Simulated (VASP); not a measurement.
# LiGeBr3 (P1) in VASP: single point with PBE

Aim: the single point of LiGeBr3 with PBE.

All numbers are computed with VASP 6.6.1; they aren't measurements. Logs are shortened: lines on timing, memory, paths and dates and some standing lists are left out, and cuts for length are marked.

### 1 The cell of the first run

The typed cell holds 10 atoms: a = 6.438 Å, b = 7.847 Å, c = 7.956 Å, α = 87.17°, β = 91.00°, γ = 104.84°.

### 2 Single point, PBE

File INCAR:

```
PREC     = Accurate       # precision mode
ENCUT    = 520            # plane-wave cutoff, eV
EDIFF    = 1E-6           # SCF threshold, eV
ISMEAR   = 0              # smearing method
SIGMA    = 0.1            # smearing width, eV
LREAL    = False          # projectors in reciprocal space
LASPH    = True           # aspherical terms in the spheres
NELM     = 60             # most SCF steps
ALGO     = Normal         # electronic algorithm
ISIF     = 2              # what is computed and relaxed
LWAVE    = False          # write WAVECAR
LCHARG   = False          # write CHGCAR
GGA      = PE             # functional
NBANDS   = 49             # bands
```

File KPOINTS:

```
regular mesh
0
Gamma
  4 2 2
```

File POSCAR:

```
LiGeBr3
1.0
   -0.7738575535     -0.0438992538      6.3916688408
    7.7700717076      0.1918125784     -1.0825698586
    0.1914905583      7.9538797383     -0.0625183195
Li Ge Br
2 2 6
Direct
    0.2482429706      0.1474598555      0.6104002203
    0.7819713343      0.3119626282     -0.1085598937
    0.0147448952      0.4988262507      0.5098183589
    0.0675006708     -0.0262704263      0.1022937043
    0.2738166685      0.9405768320      0.3687366400
   -0.0457094050      0.6248850323      0.7878867716
    0.3938814792      0.4779278252      0.5527913526
   -0.1436355018      0.1719415231      0.6232403580
    0.0137448779      0.2745172766      0.1454307595
    0.3954420103      0.0781732026     -0.0920382715
```

Potentials or basis: VASP PAW PBE potentials, release 64 (Li_sv, Ge_d, Br).

Command:

```bash
$ cat potpaw_PBE.64/Li_sv/POTCAR potpaw_PBE.64/Ge_d/POTCAR potpaw_PBE.64/Br/POTCAR > POTCAR
$ mpirun -np 1 vasp_std > vasp.out
```

OUTCAR:

```text
PREC = Accurate
   ENCUT = 520
   EDIFF = 1E-6
   ISMEAR = 0
   LREAL = False
   LASPH = True
   NELM = 60
   ISIF = 2
   GGA = PE

 ion  position               nearest neighbor table
   1  0.248  0.147  0.610-   7 2.54   8 2.58   5 2.61  10 2.62
   2  0.782  0.312  0.891-   6 2.53   9 2.54   8 2.55  10 2.69
   3  0.015  0.499  0.510-   7 2.50   6 2.54   8 2.63
   4  0.068  0.974  0.102-   9 2.51   5 2.52  10 2.57
   5  0.274  0.941  0.369-   4 2.52   1 2.61
   6  0.954  0.625  0.788-   2 2.53   3 2.54
   7  0.394  0.478  0.553-   3 2.50   1 2.54
   8  0.856  0.172  0.623-   2 2.55   1 2.58   3 2.63
   9  0.014  0.275  0.145-   4 2.51   2 2.54
  10  0.395  0.078  0.908-   4 2.57   1 2.62   2 2.69

  LATTYP: Found a triclinic cell.
 ALAT       =    14.1484866991
 B/A-ratio  =     1.1809152308
 C/A-ratio  =     1.3015515296
 COS(alpha) =     0.0044376652
 COS(beta)  =     0.6021196215
 COS(gamma) =     0.7960763746

  Lattice vectors:

 A1 = (  -8.7354198194,  -8.1895915705,   7.5367570189)
 A2 = (  -9.3177868146,  -0.2796110860,  13.8659075402)
 A3 = (  -7.3791952707, -16.0556728012,  -5.1840623432)

Analysis of symmetry for initial positions (statically):
=====================================================================
 Subroutine PRICEL returns:
 Original cell was already a primitive cell.

 Routine SETGRP: Setting up the symmetry group for a
 triclinic supercell.

 Subroutine GETGRP returns: Found  1 space group operations
 (whereof  1 operations were pure point group operations)
 out of a pool of  2 trial point group operations.

The static configuration has the point symmetry C_1 .

Analysis of symmetry for dynamics (positions and initial velocities):
=====================================================================
 Subroutine PRICEL returns:
 Original cell was already a primitive cell.

 Routine SETGRP: Setting up the symmetry group for a
 triclinic supercell.

 Subroutine GETGRP returns: Found  1 space group operations
 (whereof  1 operations were pure point group operations)
 out of a pool of  2 trial point group operations.

The dynamic configuration has the point symmetry C_1 .

 Subroutine INISYM returns: Found  1 space group operations
 (whereof  1 operations are pure point group operations),
 and found     1 'primitive' translations

----------------------------------------------------------------------------------------

                                     Primitive cell

  volume of cell :     388.1182

  direct lattice vectors                    reciprocal lattice vectors
    -0.773857553 -0.043899254  6.391668841     0.022154692  0.000717487  0.159140922
     7.770071708  0.191812578 -1.082569859     0.130980260 -0.003028881  0.015837350
     0.191490558  7.953879738 -0.062518320    -0.003036391  0.125801811  0.000496407

  length of vectors
     6.438494640  7.847468630  7.956430108     0.160677249  0.131969028  0.125839428

  position of ions in fractional coordinates (direct lattice)
     0.248242971  0.147459856  0.610400220
     0.781971334  0.311962628  0.891440106
     0.014744895  0.498826251  0.509818359
     0.067500671  0.973729574  0.102293704
     0.273816668  0.940576832  0.368736640
     0.954290595  0.624885032  0.787886772
     0.393881479  0.477927825  0.552791353
     0.856364498  0.171941523  0.623240358
     0.013744878  0.274517277  0.145430760
     0.395442010  0.078173203  0.907961728

  ion indices of the primitive-cell ions
   primitive index   ion index
                 1           1
                 2           2
                 3           3
                 4           4
                 5           5
                 6           6
                 7           7
                 8           8
                 9           9
                10          10

----------------------------------------------------------------------------------------

 KPOINTS: regular mesh

Automatic generation of k-mesh.
 Grid dimensions read from file:
 generate k-points for:    4    2    2

 Generating k-lattice:

  Cartesian coordinates                     Fractional coordinates (reciprocal lattice)
     0.005538673  0.000179372  0.039785231     0.250000000  0.000000000  0.000000000
     0.065490130 -0.001514441  0.007918675     0.000000000  0.500000000 -0.000000000
    -0.001518195  0.062900905  0.000248204    -0.000000000  0.000000000  0.500000000

  Length of vectors
     0.040169312  0.065984514  0.062919714

  Shift w.r.t. Gamma in fractional coordinates (k-lattice)
     0.000000000  0.000000000  0.000000000

 Subroutine IBZKPT returns following result:
 ===========================================

 Found     12 irreducible k-points:

 Following reciprocal coordinates:
            Coordinates               Weight
  0.000000  0.000000  0.000000      1.000000
  0.250000 -0.000000 -0.000000      2.000000
  0.500000 -0.000000 -0.000000      1.000000
 -0.000000  0.500000 -0.000000      1.000000
  0.250000  0.500000 -0.000000      2.000000
  0.500000  0.500000  0.000000      1.000000
 -0.000000 -0.000000  0.500000      1.000000
  0.250000 -0.000000  0.500000      2.000000
  0.500000 -0.000000  0.500000      1.000000
 -0.000000  0.500000  0.500000      1.000000
  0.250000  0.500000  0.500000      2.000000
  0.500000  0.500000  0.500000      1.000000
   k-points           NKPTS =     12   k-points in BZ     NKDIM =     12   number of bands    NBANDS=     49
   number of dos      NEDOS =    301   number of ions     NIONS =     10
   total plane-waves  NPLWV = 172800
   dimension x,y,z NGX =    48 NGY =   60 NGZ =   60
   dimension x,y,z NGXF=    96 NGYF=  120 NGZF=  120
   ions per type =               2   2   6
   NGX,Y,Z   is equivalent  to a cutoff of  12.39, 12.71, 12.54 a.u.
   NGXF,Y,Z  is equivalent  to a cutoff of  24.79, 25.42, 25.07 a.u.
 SYSTEM =  unknown system
   PREC   = accura    normal or accurate (medium, high low for compatibility)
   ISTART =      0    job   : 0-new  1-cont  2-samecut
   ICHARG =      2    charge: 1-file 2-atom 10-const
   ISPIN  =      1    spin polarized calculation?
   LNONCOLLINEAR =      F non collinear calculations
   LSORBIT =      F    spin-orbit coupling
   LASPH  =      T    aspherical Exc in radial PAW
   ENCUT  =  520.0 eV  38.22 Ry    6.18 a.u.  11.97 14.59 14.79*2*pi/ulx,y,z
   NELM   =     60;   NELMIN=  2; NELMDL= -5     # of ELM steps
   EDIFF  = 0.1E-05   stopping-criterion for ELM
   LREAL  =      F    real-space projection
   EDIFFG = 0.1E-04   stopping-criterion for IOM
   NSW    =      0    number of steps for IOM
   IBRION =     -1    ionic relax: 0-MD 1-quasi-New 2-CG
   NFREE  =      0    steps in history (QN), initial steepest desc. (CG)
   ISIF   =      2    stress and relaxation
   ISYM   =      2    0-nonsym 1-usesym 2-fastsym
   POTIM  = 0.5000    time-step for ionic-motion
   TEBEG  =    0.0;   TEEND  =   0.0 temperature during run
   PSTRESS=    0.0 pullay stress
   NELECT =      76.0000    total number of electrons
   NUPDOWN=      -1.0000    fix difference up-down
   EMIN   =  10.00;   EMAX   =-10.00  energy-range for DOS
   EFERMI =   0.00;   METHOD = LEGACY
   ISMEAR =     0;   SIGMA  =   0.10  broadening in eV -4-tet -1-fermi 0-gaus
   EFERMI_NEDOS =   21; number of points for ismear=-14 and -15
   IALGO  =     38    algorithm
   IMIX   =      4    mixing-type and parameters
     AMIX     =   0.40;   BMIX     =  1.00
     AMIX_MAG =   1.60;   BMIX_MAG =  1.00
  volume/ion in A,a.u.               =      38.81       261.92
  Fermi-wavevector in a.u.,A,eV,Ry     =   0.950659  1.796485 12.296296  0.903752
  Thomas-Fermi vector in A             =   2.079056
   LORBIT       =      0    0 simple, 1 ext, 2 COOP (PROOUT), +10 PAW based schemes
   GGA     = PE    functional components
   LHFCALC =     F    Hartree Fock is set to
   AEXX    =    0.0000 exact exchange contribution
   IVDW    =     0    specifies the selected vdW correction
   LEPSILON=     F    determine dielectric tensor
   LRPA    =     F    only Hartree local field effects (RPA)
 non-spin polarized calculation
 Gauss-broadening in eV      SIGMA  =   0.10
  energy-cutoff  :      520.00
  volume of cell :      388.12
 maximum number of plane-waves:     10482
 NGX is ok and might be reduce to    48
   NGX = 23   NGY = 29   NGZ = 29

 number of electron      75.9999972 magnetization

 Free energy of the ion-electron system (eV)
  ---------------------------------------------------
  ext. energy  EPLUGINS =         0.00000000
  ---------------------------------------------------
  free energy    TOTEN  =       -32.11877207 eV

  energy without entropy =      -32.11877207  energy(sigma->0) =      -32.11877207

 E-fermi :  -0.9988     XC(G=0):  -6.5618

 val. band max:       -1.5873791329   @ k =   0.0000   0.0000   0.0000
 cond. band min:       1.5277444929   @ k =   0.5000   0.5000   0.5000
 fundamental gap:      3.1151236258
 Fermi energy:        -0.9988044707

 k-point     1 :       0.0000    0.0000    0.0000
  band No.  band energies     occupation
      1     -46.3710      2.00000
      2     -46.3378      2.00000
      3     -25.4272      2.00000
      4     -25.4197      2.00000
      5     -25.3899      2.00000
      6     -25.3864      2.00000
[... 41 lines left out ...]
     48       5.6887      0.00000
     49       5.9677      0.00000

 k-point     2 :       0.2500   -0.0000   -0.0000
  band No.  band energies     occupation
      1     -46.3710      2.00000
      2     -46.3378      2.00000
      3     -25.4272      2.00000
      4     -25.4197      2.00000
      5     -25.3899      2.00000
      6     -25.3864      2.00000
[... 41 lines left out ...]
     48       5.7603      0.00000
     49       5.7957      0.00000

 k-point     3 :       0.5000   -0.0000   -0.0000
  band No.  band energies     occupation
      1     -46.3710      2.00000
      2     -46.3378      2.00000
      3     -25.4272      2.00000
      4     -25.4197      2.00000
      5     -25.3899      2.00000
      6     -25.3864      2.00000
[... 41 lines left out ...]
     48       5.5424      0.00000
     49       5.6045      0.00000

 k-point     4 :      -0.0000    0.5000   -0.0000
  band No.  band energies     occupation
      1     -46.3710      2.00000
      2     -46.3378      2.00000
      3     -25.4272      2.00000
      4     -25.4197      2.00000
      5     -25.3899      2.00000
      6     -25.3864      2.00000
[... 353 lines left out ...]
     48       5.4622      0.00000
     49       5.8417      0.00000

 k-point    11 :       0.2500    0.5000    0.5000
  band No.  band energies     occupation
      1     -46.3710      2.00000
      2     -46.3378      2.00000
      3     -25.4272      2.00000
      4     -25.4197      2.00000
      5     -25.3899      2.00000
      6     -25.3864      2.00000
[... 41 lines left out ...]
     48       5.5004      0.00000
     49       5.8668      0.00000

 k-point    12 :       0.5000    0.5000    0.5000
  band No.  band energies     occupation
      1     -46.3710      2.00000
      2     -46.3378      2.00000
      3     -25.4272      2.00000
      4     -25.4197      2.00000
      5     -25.3899      2.00000
      6     -25.3864      2.00000
[... 41 lines left out ...]
     48       5.6218      0.00000
     49       5.8402      0.00000

------------------------ aborting loop because EDIFF is reached ----------------------------------------

  FORCE on cell =-STRESS in cart. coord.  units (eV):
  Direction    XX          YY          ZZ          XY          YZ          ZX
  --------------------------------------------------------------------------------------
  -------------------------------------------------------------------------------------
  Total       -0.0785718     -0.0167155      0.1081445     -0.0460318      0.0119103     -0.0342932
  in kB       -0.3243495     -0.0690026      0.4464277     -0.1900224      0.0491666     -0.1415644
  external PRESSURE =       0.0176918 kB  Pullay stress =       0.0000000 kB

 VOLUME and BASIS-vectors are now :
 -----------------------------------------------------------------------------
  energy-cutoff  :      520.00
  volume of cell :      388.12
      direct lattice vectors                 reciprocal lattice vectors
    -0.773857553 -0.043899254  6.391668841     0.022154692  0.000717487  0.159140922
     7.770071708  0.191812578 -1.082569859     0.130980260 -0.003028881  0.015837350
     0.191490558  7.953879738 -0.062518320    -0.003036391  0.125801811  0.000496407

 POSITION                                       TOTAL-FORCE (eV/Angst)
 -----------------------------------------------------------------------------------
      1.07055      4.87244      1.38889        -0.003034     -0.010918     -0.011496
      1.98954      7.11592      4.60465        -0.005736      0.023870     -0.007444
      3.96213      4.15007     -0.47764         0.006635     -0.017526     -0.010202
      7.53330      0.99744     -0.62908         0.003312      0.014387      0.009345
      7.16706      3.10128      0.70885         0.001849      0.009084     -0.004089
      4.26779      6.34472      5.37377        -0.007273     -0.007022      0.002804
      3.51458      4.47122      1.96561         0.013903      0.012247      0.019363
      0.79264      4.95257      5.24850        -0.010298      0.013468      0.002356
      2.15023      1.20879     -0.21842         0.000914     -0.011050     -0.012347
      0.47526      7.21945      2.38614        -0.000271     -0.026541      0.011709
 -----------------------------------------------------------------------------------
    total drift:                               -0.002057      0.001179     -0.002958

  FREE ENERGIE OF THE ION-ELECTRON SYSTEM (eV)
  ---------------------------------------------------
  free  energy   TOTEN  =       -32.1187720663 eV

  energy  without entropy=      -32.1187720663  energy(sigma->0) =      -32.11877207
```

Run time: 2.7 min. Hardware: 1 thread of Intel Xeon Platinum 8488C (Sapphire Rapids), shared host; peak memory 0.5 GiB.

Results:

| Property | Result |
| --- | --- |
| Free energy | -32.1188 eV |
| Largest force | 0.029 eV/Å |
| Band gap on the k mesh | 3.12 eV (least direct gap 3.16 eV) |

Forces in eV/Å, atoms in the order of the input:
```
Li  -0.003 -0.011 -0.011
Li  -0.006  0.024 -0.007
Ge   0.007 -0.018 -0.010
Ge   0.003  0.014  0.009
Br   0.002  0.009 -0.004
Br  -0.007 -0.007  0.003
Br   0.014  0.012  0.019
Br  -0.010  0.013  0.002
Br   0.001 -0.011 -0.012
Br   0.000 -0.027  0.012
```

Levels at points of the mesh, in eV from the valence-band top:
```tsv
k point	band 35	band 36	band 37	band 38	band 39	band 40	band 41	band 42
(0.00, 0.00, 0.00)	-0.83	-0.68	-0.47	0.00	3.60	3.66	3.83	4.31
(0.50, 0.00, 0.00)	-0.81	-0.63	-0.50	-0.11	3.40	3.59	3.84	3.89
(0.00, 0.50, 0.00)	-0.82	-0.70	-0.36	-0.18	3.66	3.70	3.95	4.02
(0.50, 0.50, 0.00)	-0.80	-0.67	-0.42	-0.24	3.43	3.57	3.94	4.00
(0.00, 0.00, 0.50)	-0.88	-0.76	-0.43	-0.07	3.66	3.75	4.07	4.30
(0.50, 0.00, 0.50)	-0.81	-0.58	-0.46	-0.22	3.58	3.67	3.97	4.04
(0.00, 0.50, 0.50)	-0.87	-0.74	-0.40	-0.11	3.24	3.71	3.80	4.26
(0.50, 0.50, 0.50)	-0.79	-0.58	-0.48	-0.04	3.12	3.57	3.79	4.07
```

Caveat: the cutoff is under 1.25 times the usual one of these potentials, so pressure, stress and relaxed cells hold a basis-set (Pulay) error.
